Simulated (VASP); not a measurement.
# PtF2 (P4_2/mnm) in VASP: single point with PBE

Aim: the single point of PtF2 with PBE.

All numbers are computed with VASP 6.6.1; they aren't measurements. Logs are shortened: lines on timing, memory, paths and dates and some standing lists are left out, and cuts for length are marked.

## Step 1: The cell of the first run

It takes space group P4_2/mnm (No. 136, tetragonal). Conventional cell: a = 4.910 Å, b = 4.910 Å, c = 3.257 Å, α = 90.00°, β = 90.00°, γ = 90.00°. Within 2.7 Å of Pt (site symmetry mmm) lie 6 F at 2.01 to 2.19 Å. F (site symmetry m2m) has 3 Pt at 2.01 to 2.19 Å within 2.7 Å.

## Step 2: Single point, PBE

File INCAR:

```
SYSTEM = PtF2
ALGO     = Normal         ! electronic algorithm
EDIFF    = 1E-6           ! SCF threshold, eV
ENCUT    = 600            ! plane-wave cutoff, eV
GGA      = PE             ! functional
GGA_COMPAT= .False.      
ISIF     = 2              ! what is computed and relaxed
ISMEAR   = -1             ! smearing method
LASPH    = .True.         ! aspherical terms in the spheres
LCHARG   = .True.         ! write CHGCAR
LELF     = .True.         ! ELF
LREAL    = .False.        ! projectors in reciprocal space
LVHAR    = .True.       
LWAVE    = .False.        ! write WAVECAR
NBANDS   = 33             ! bands
NELM     = 120            ! most SCF steps
PREC     = Accurate       ! precision mode
SIGMA    = 0.1            ! smearing width, eV
```

File KPOINTS:

```
k-points
0
Gamma
  6 6 9
  0 0 0
```

File POSCAR:

```
PtF2
1.0
    4.9104040000      0.0000000000      0.0000000000
    0.0000000000      4.9104040000      0.0000000000
    0.0000000000      0.0000000000      3.2566360000
Pt F
2 4
Direct
    0.0000000000      0.0000000000      0.0000000000
    0.5000000000      0.5000000000      0.5000000000
    0.2900376566      0.2900376566      0.0000000000
    0.2099623434      0.7900376566      0.5000000000
    0.7099623434      0.7099623434      0.0000000000
    0.7900376566      0.2099623434      0.5000000000
```

Potentials or basis: VASP PAW PBE potentials, release 64 (Pt, F).

Launch:

```
> cat potpaw_PBE.64/Pt/POTCAR potpaw_PBE.64/F/POTCAR > POTCAR
> mpirun -np 1 vasp_std > vasp.out
```

OUTCAR:

```text
SYSTEM = PtF2
   EDIFF = 1E-6
   ENCUT = 600
   GGA = PE
   ISIF = 2
   ISMEAR = -1
   LASPH = .True.
   LREAL = .False.
   NELM = 120
   PREC = Accurate

 ion  position               nearest neighbor table
   1  0.000  0.000  0.000-   3 2.01   5 2.01   4 2.19   6 2.19   4 2.19   6 2.19
   2  0.500  0.500  0.500-   4 2.01   6 2.01   5 2.19   3 2.19   3 2.19   5 2.19
   3  0.290  0.290  0.000-   1 2.01   2 2.19   2 2.19
   4  0.210  0.790  0.500-   2 2.01   1 2.19   1 2.19
   5  0.710  0.710  0.000-   1 2.01   2 2.19   2 2.19
   6  0.790  0.210  0.500-   2 2.01   1 2.19   1 2.19

  LATTYP: Found a simple tetragonal cell.
 ALAT       =     4.9104040000
 C/A-ratio  =     0.6632114180

  Lattice vectors:

 A1 = (   4.9104040000,   0.0000000000,   0.0000000000)
 A2 = (   0.0000000000,   4.9104040000,   0.0000000000)
 A3 = (   0.0000000000,   0.0000000000,   3.2566360000)

Analysis of symmetry for initial positions (statically):
=====================================================================
 Subroutine PRICEL returns:
 Original cell was already a primitive cell.

 Routine SETGRP: Setting up the symmetry group for a
 simple tetragonal supercell.

 Subroutine GETGRP returns: Found 16 space group operations
 (whereof  8 operations were pure point group operations)
 out of a pool of 16 trial point group operations.

The static configuration has the point symmetry D_2h.
 The point group associated with its full space group is D_4h.

Analysis of symmetry for dynamics (positions and initial velocities):
=====================================================================
 Subroutine PRICEL returns:
 Original cell was already a primitive cell.

 Routine SETGRP: Setting up the symmetry group for a
 simple tetragonal supercell.

 Subroutine GETGRP returns: Found 16 space group operations
 (whereof  8 operations were pure point group operations)
 out of a pool of 16 trial point group operations.

The dynamic configuration has the point symmetry D_2h.
 The point group associated with its full space group is D_4h.

 Subroutine INISYM returns: Found 16 space group operations
 (whereof  8 operations are pure point group operations),
 and found     1 'primitive' translations

----------------------------------------------------------------------------------------

                                     Primitive cell

  volume of cell :      78.5242

  direct lattice vectors                    reciprocal lattice vectors
     4.910404000  0.000000000  0.000000000     0.203649231  0.000000000  0.000000000
     0.000000000  4.910404000  0.000000000     0.000000000  0.203649231  0.000000000
     0.000000000  0.000000000  3.256636000     0.000000000  0.000000000  0.307065328

  length of vectors
     4.910404000  4.910404000  3.256636000     0.203649231  0.203649231  0.307065328

  position of ions in fractional coordinates (direct lattice)
     0.000000000  0.000000000  0.000000000
     0.500000000  0.500000000  0.500000000
     0.290037657  0.290037657  0.000000000
     0.209962343  0.790037657  0.500000000
     0.709962343  0.709962343  0.000000000
     0.790037657  0.209962343  0.500000000

  ion indices of the primitive-cell ions
   primitive index   ion index
                 1           1
                 2           2
                 3           3
                 4           4
                 5           5
                 6           6

----------------------------------------------------------------------------------------

 KPOINTS: k-points

Automatic generation of k-mesh.
 Grid dimensions read from file:
 generate k-points for:    6    6    9

 Generating k-lattice:

  Cartesian coordinates                     Fractional coordinates (reciprocal lattice)
     0.033941539  0.000000000  0.000000000     0.166666667  0.000000000  0.000000000
     0.000000000  0.033941539  0.000000000     0.000000000  0.166666667  0.000000000
     0.000000000  0.000000000  0.034118370     0.000000000  0.000000000  0.111111111

  Length of vectors
     0.033941539  0.033941539  0.034118370

  Shift w.r.t. Gamma in fractional coordinates (k-lattice)
     0.000000000  0.000000000  0.000000000

 Subroutine IBZKPT returns following result:
 ===========================================

 Found     50 irreducible k-points:

 Following reciprocal coordinates:
            Coordinates               Weight
  0.000000  0.000000  0.000000      1.000000
  0.166667  0.000000  0.000000      4.000000
  0.333333  0.000000  0.000000      4.000000
  0.500000  0.000000  0.000000      2.000000
  0.166667  0.166667  0.000000      4.000000
  0.333333  0.166667  0.000000      8.000000
[... 16 lines left out ...]
  0.333333  0.000000  0.222222      8.000000
  0.500000  0.000000  0.222222      4.000000
 [... further k-points ...]
   k-points           NKPTS =     50   k-points in BZ     NKDIM =     50   number of bands    NBANDS=     33
   number of dos      NEDOS =    301   number of ions     NIONS =      6
   total plane-waves  NPLWV =  44800
   dimension x,y,z NGX =    40 NGY =   40 NGZ =   28
   dimension x,y,z NGXF=    80 NGYF=   80 NGZF=   56
   ions per type =               2   4
   NGX,Y,Z   is equivalent  to a cutoff of  13.54, 13.54, 14.29 a.u.
   NGXF,Y,Z  is equivalent  to a cutoff of  27.08, 27.08, 28.59 a.u.
 SYSTEM =  PtF2
   PREC   = accura    normal or accurate (medium, high low for compatibility)
   ISTART =      0    job   : 0-new  1-cont  2-samecut
   ICHARG =      2    charge: 1-file 2-atom 10-const
   ISPIN  =      1    spin polarized calculation?
   LNONCOLLINEAR =      F non collinear calculations
   LSORBIT =      F    spin-orbit coupling
   LASPH  =      T    aspherical Exc in radial PAW
   ENCUT  =  600.0 eV  44.10 Ry    6.64 a.u.   9.81  9.81  6.50*2*pi/ulx,y,z
   NELM   =    120;   NELMIN=  2; NELMDL= -5     # of ELM steps
   EDIFF  = 0.1E-05   stopping-criterion for ELM
   LREAL  =      F    real-space projection
   EDIFFG = 0.1E-04   stopping-criterion for IOM
   NSW    =      0    number of steps for IOM
   IBRION =     -1    ionic relax: 0-MD 1-quasi-New 2-CG
   NFREE  =      0    steps in history (QN), initial steepest desc. (CG)
   ISIF   =      2    stress and relaxation
   ISYM   =      2    0-nonsym 1-usesym 2-fastsym
   POTIM  = 0.5000    time-step for ionic-motion
   TEBEG  =    0.0;   TEEND  =   0.0 temperature during run
   PSTRESS=    0.0 pullay stress
   NELECT =      48.0000    total number of electrons
   NUPDOWN=      -1.0000    fix difference up-down
   EMIN   =  10.00;   EMAX   =-10.00  energy-range for DOS
   EFERMI =   0.00;   METHOD = LEGACY
   ISMEAR =    -1;   SIGMA  =   0.10  broadening in eV -4-tet -1-fermi 0-gaus
   EFERMI_NEDOS =   21; number of points for ismear=-14 and -15
   IALGO  =     38    algorithm
   IMIX   =      4    mixing-type and parameters
     AMIX     =   0.40;   BMIX     =  1.00
     AMIX_MAG =   1.60;   BMIX_MAG =  1.00
  volume/ion in A,a.u.               =      13.09        88.32
  Fermi-wavevector in a.u.,A,eV,Ry     =   1.389379  2.625545 26.264328  1.930374
  Thomas-Fermi vector in A             =   2.513415
   LORBIT       =      0    0 simple, 1 ext, 2 COOP (PROOUT), +10 PAW based schemes
   GGA     = PE    functional components
   LHFCALC =     F    Hartree Fock is set to
   AEXX    =    0.0000 exact exchange contribution
   IVDW    =     0    specifies the selected vdW correction
   LEPSILON=     F    determine dielectric tensor
   LRPA    =     F    only Hartree local field effects (RPA)
 non-spin polarized calculation
  energy-cutoff  :      600.00
  volume of cell :       78.52
 maximum number of plane-waves:      2648
 NGX is ok and might be reduce to    40

 number of electron      47.9999995 magnetization

 Free energy of the ion-electron system (eV)
  ---------------------------------------------------
  ext. energy  EPLUGINS =         0.00000000
  ---------------------------------------------------
  free energy    TOTEN  =       -22.48147226 eV

  energy without entropy =      -22.34413744  energy(sigma->0) =      -22.41280485

 E-fermi :   4.9288     XC(G=0): -10.5546

 val. band max:        4.9058541705   @ k =   0.3333   0.3333   0.0000
 cond. band min:       4.9348761963   @ k =   0.5000   0.5000   0.2222
 fundamental gap:      0.0290220258
 Fermi energy:         4.9287870719

 k-point     1 :       0.0000    0.0000    0.0000
  band No.  band energies     occupation
      1     -20.6823      2.00000
      2     -20.2104      2.00000
      3     -20.0767      2.00000
      4     -20.0767      2.00000
      5      -4.9205      2.00000
      6      -4.4222      2.00000
[... 25 lines left out ...]
     32      15.6660      0.00000
     33      17.8386      0.00000

 k-point     2 :       0.1667    0.0000    0.0000
  band No.  band energies     occupation
      1     -20.6441      2.00000
      2     -20.2027      2.00000
      3     -20.1189      2.00000
      4     -20.0859      2.00000
      5      -4.7698      2.00000
      6      -4.3079      2.00000
[... 25 lines left out ...]
     32      15.5569      0.00000
     33      16.7109      0.00000

 k-point     3 :       0.3333    0.0000    0.0000
  band No.  band energies     occupation
      1     -20.5382      2.00000
      2     -20.2388      2.00000
      3     -20.1745      2.00000
      4     -20.1108      2.00000
      5      -4.3441      2.00000
      6      -3.9836      2.00000
[... 25 lines left out ...]
     32      15.3932      0.00000
     33      16.6201      0.00000

 k-point     4 :       0.5000    0.0000    0.0000
  band No.  band energies     occupation
      1     -20.3899      2.00000
      2     -20.3899      2.00000
      3     -20.1439      2.00000
      4     -20.1439      2.00000
      5      -3.7572      2.00000
      6      -3.7572      2.00000
[... 673 lines left out ...]
     32      15.5617      0.00000
     33      16.0429      0.00000

 k-point    23 :       0.3333    0.0000    0.2222
  band No.  band energies     occupation
      1     -20.4500      2.00000
      2     -20.2282      2.00000
      3     -20.1610      2.00000
      4     -20.1215      2.00000
      5      -4.1603      2.00000
      6      -3.8564      2.00000
[... 25 lines left out ...]
     32      15.5380      0.00000
     33      16.7142      0.00000

 k-point    24 :       0.5000    0.0000    0.2222
  band No.  band energies     occupation
      1     -20.3379      2.00000
      2     -20.3379      2.00000
      3     -20.1437      2.00000
      4     -20.1437      2.00000
      5      -3.7966      2.00000
      6      -3.7966      2.00000
[... 25 lines left out ...]
     32      14.9875      0.00000
     33      16.5393      0.00000

 [... further k-points ...]

------------------------ aborting loop because EDIFF is reached ----------------------------------------

  FORCE on cell =-STRESS in cart. coord.  units (eV):
  Direction    XX          YY          ZZ          XY          YZ          ZX
  --------------------------------------------------------------------------------------
  -------------------------------------------------------------------------------------
  Total        9.8510349      9.8510349     11.4999328      0.0000000      0.0000000      0.0000000
  in kB      200.9966276    200.9966276    234.6400889      0.0000000      0.0000000      0.0000000
  external PRESSURE =     212.2111147 kB  Pullay stress =       0.0000000 kB

 VOLUME and BASIS-vectors are now :
 -----------------------------------------------------------------------------
  energy-cutoff  :      600.00
  volume of cell :       78.52
      direct lattice vectors                 reciprocal lattice vectors
     4.910404000  0.000000000  0.000000000     0.203649231  0.000000000  0.000000000
     0.000000000  4.910404000  0.000000000     0.000000000  0.203649231  0.000000000
     0.000000000  0.000000000  3.256636000     0.000000000  0.000000000  0.307065328

 POSITION                                       TOTAL-FORCE (eV/Angst)
 -----------------------------------------------------------------------------------
      0.00000      0.00000      0.00000         0.000000      0.000000      0.000000
      2.45520      2.45520      1.62832         0.000000      0.000000      0.000000
      1.42420      1.42420      0.00000         0.057117      0.057117      0.000000
      1.03100      3.87940      1.62832        -0.057117      0.057117      0.000000
      3.48620      3.48620      0.00000        -0.057117     -0.057117     -0.000000
      3.87940      1.03100      1.62832         0.057117     -0.057117     -0.000000
 -----------------------------------------------------------------------------------
    total drift:                               -0.000000      0.000000      0.000000

  FREE ENERGIE OF THE ION-ELECTRON SYSTEM (eV)
  ---------------------------------------------------
  free  energy   TOTEN  =       -22.4814722593 eV

  energy  without entropy=      -22.3441374420  energy(sigma->0) =      -22.41280485
```

It took 94 s on 1 thread of Intel Xeon 8481C, shared host; peak memory 0.28 GiB.

What came out:

```yaml
Free_energy: -22.4815 eV
Pressure: 21.2 GPa
Largest_force: 0.081 eV/Å
Band_gap_on_the_k_mesh: zero (bands 24 and 25 overlap by 0.35 eV)
```

Forces in eV/Å, atoms in the order of the input:
```
Pt   0.000  0.000  0.000
Pt   0.000  0.000  0.000
F    0.057  0.057  0.000
F   -0.057  0.057  0.000
F   -0.057 -0.057  0.000
F    0.057 -0.057  0.000
```

Stress tensor (GPa, compression positive):
```
20.10  0.00  0.00
 0.00 20.10  0.00
 0.00  0.00 23.46
```

Levels at points of the mesh, in eV from the Fermi level:
| k point | band 22 | band 23 | band 24 | band 25 | band 26 | band 27 |
| --- | --- | --- | --- | --- | --- | --- |
| (0.00, 0.00, 0.00) | -1.31 | -0.79 | -0.22 | 0.38 | 0.38 | 2.01 |
| (0.50, 0.00, 0.00) | -1.56 | 0.01 | 0.01 | 0.03 | 0.03 | 2.92 |
| (0.50, 0.50, 0.00) | -1.48 | -0.61 | -0.61 | 0.37 | 0.37 | 4.47 |

Caveat: the cell stands under pressure; spin-orbit coupling is left out, which moves the levels of the heavy elements.

The gap in the log of VASP goes by the Fermi energy; the results here count the filled bands.